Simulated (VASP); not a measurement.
Write the native input for VASP 6.6.1 that does the following.

| Quantity | Value |
| --- | --- |
| Task | single point |
| Functional | PBEsol |
| Dispersion | D3(BJ) |
| Potentials or basis | VASP PAW PBE potentials, release 64 (S, Mo_sv) |
| Cutoff | 400 eV |
| k mesh | 12 × 12 × 1 |
| Occupations | gaussian, width 0.04 eV |
| Spin | no spin polarisation |
| Dipole correction | yes |
| Further INCAR settings | ALGO = Normal; EDIFF = 1e-06; NBANDS = 20; NELMDL = -8 |

The structure of MoS2 lies in POSCAR:

```
MoS2
1.0
    3.1908400719      0.0000000000      0.0000000000
   -1.5954200360      2.7633485617      0.0000000000
    0.0000000000      0.0000000000     25.9200000000
S Mo
2 1
Direct
    0.6666666667      0.3333333333      0.2924392737
    0.6666666667      0.3333333333      0.4110250790
    0.3333333333      0.6666666667      0.3517932091
```

The input as run:

INCAR

```
SYSTEM = MoS2
ALGO     = Normal         ! electronic algorithm
DIPOL    = 0.5 0.5 0.352
EDIFF    = 1E-6           ! SCF threshold, eV
ENCUT    = 400            ! plane-wave cutoff, eV
GGA      = PS             ! functional
GGA_COMPAT= .False.      
IDIPOL   = 3            
ISIF     = 2              ! what is computed and relaxed
ISMEAR   = 0              ! smearing method
IVDW     = 12             ! dispersion correction
LASPH    = .True.         ! aspherical terms in the spheres
LCHARG   = .True.         ! write CHGCAR
LDIPOL   = .True.       
LELF     = .True.         ! ELF
LREAL    = .False.        ! projectors in reciprocal space
LVACPOTAV= .True.       
LVHAR    = .True.       
LWAVE    = .False.        ! write WAVECAR
NBANDS   = 20             ! bands
NELM     = 120            ! most SCF steps
NELMDL   = -8           
PREC     = Accurate       ! precision mode
SIGMA    = 0.04           ! smearing width, eV
```

KPOINTS

```
k-points
0
Gamma
  12 12 1
  0 0 0
```

Potentials or basis: VASP PAW PBE potentials, release 64 (S, Mo_sv).

The run is started by

```sh
$ cat potpaw_PBE.64/S/POTCAR potpaw_PBE.64/Mo_sv/POTCAR > POTCAR
$ mpirun -np 1 vasp_std > vasp.out
```

It gave:

```yaml
Largest_force: 0.065 eV/Å
Band_gap_on_the_k_mesh: 1.46 eV (least direct gap 1.62 eV)
Dispersion_energy_per_atom: -0.239 eV
```

Caveat: the PAW data sets were made with another functional, which shifts forces and pressure a little.

Wall time 2.9 min on 1 thread of Intel Xeon 8259CL (shared host), peak memory 0.31 GiB.
